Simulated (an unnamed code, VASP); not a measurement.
**Sb2Se: VASP beside the unnamed code**

The input INCAR:

```
ALGO = Normal
EDIFF = 1E-6
EDIFFG = -0.04
ENCUT = 600
GGA = PE
IBRION = 2
ISIF = 3
ISMEAR = 0
LASPH = True
LCHARG = False
LREAL = False
LWAVE = False
NELM = 100
NSW = 90
PREC = Accurate
SIGMA = 0.1
```

The input KPOINTS:

```
k-points
0
Gamma
  4 4 4
```

Contents of POSCAR:

```
Sb2Se
1.0
    5.5956179900      0.0000000000      0.0000000000
    0.0000000000      5.5956179900      0.0000000000
    0.0000000000      0.0000000000      5.5956179900
Sb Se
4 2
Direct
    0.2500000000      0.2500000000      0.2500000000
    0.2500000000      0.7500000000      0.7500000000
    0.7500000000      0.7500000000      0.2500000000
    0.7500000000      0.2500000000      0.7500000000
    0.0000000000      0.0000000000      0.0000000000
    0.5000000000      0.5000000000      0.5000000000
```

Input for the unnamed code:

```yaml
crystal:
  lattice:
    - [5.59561799, 0.0, 0.0]
    - [0.0, 5.59561799, 0.0]
    - [0.0, 0.0, 5.59561799]
  atoms:
    - { symbol: Sb, position: [0.25, 0.25, 0.25] }
    - { symbol: Sb, position: [0.25, 0.75, 0.75] }
    - { symbol: Sb, position: [0.75, 0.75, 0.25] }
    - { symbol: Sb, position: [0.75, 0.25, 0.75] }
    - { symbol: Se, position: [0.0, 0.0, 0.0] }
    - { symbol: Se, position: [0.5, 0.5, 0.5] }
basis:
  ecutwfc: 420
kpoints:
  mp_grid: { grid: [4, 4, 4] }
hamiltonian:
  xc: pbe
scf:
  occupations: { method: gaussian, width: 0.1 }
  lower_state_search: "off"
output:
  forces: true
  stress: true
  eigenvalues: true
relax:
  adjacent_minimum: "off"
  f_tol: 0.04
  max_steps: 70
  cell: { stress_tol: 0.4 }
```

Change from the starting cell: species swapped into the Au2S type (Pn-3m, No. 224).

Alike in both runs: task relaxation of cell and atoms; functional PBE; k mesh 4 × 4 × 4; occupations gaussian, width 0.1 eV; no spin polarisation.

|  | VASP | unnamed code |
| --- | --- | --- |
| version | VASP 6.6.1 | unnamed code |
| potentials or method | VASP PAW PBE potentials, release 64 (Sb, Se), cutoff 600 eV | scalar-relativistic, plane waves, PAW |
| valence electrons in the cell | 32 | 92 |

The unnamed code gave:

- gap on the k mesh at the Fermi level, each at its own relaxed structure (eV): none
- relaxed volume (Å³/atom): 39.93
- relaxed length of the cell vector where the two differ most in proportion (Å): 6.211

Q: What did VASP give for the same quantities?

A: gap on the k mesh at the Fermi level, each at its own relaxed structure (eV): none; relaxed volume (Å³/atom): 40.04; relaxed length of the cell vector where the two differ most in proportion (Å): 6.217.

A gap of «none» marks a metal or a gap that the smearing closes. VASP's potentials hold 32 valence electrons a cell and the unnamed code's 92, so a difference there can come from the potentials and not from the codes.

Neither program's run includes spin-orbit coupling. Noted on VASP's run: the volume moved by over 15 %.

Cost of the runs:

- unnamed code: 64 s of wall time on 1 thread of an Arm Neoverse V1, started by `dft run input.yaml --threads 1 --pin off --max-ram 2560MiB --backend cpu --events-out ev --progress --plain --runs-dir out`.

Each time is that of a single run on a shared host, so it is rough. The unnamed code's time covers its whole relaxation, of 7 steps. The unnamed code was a development build. These times show the scale of the cost.
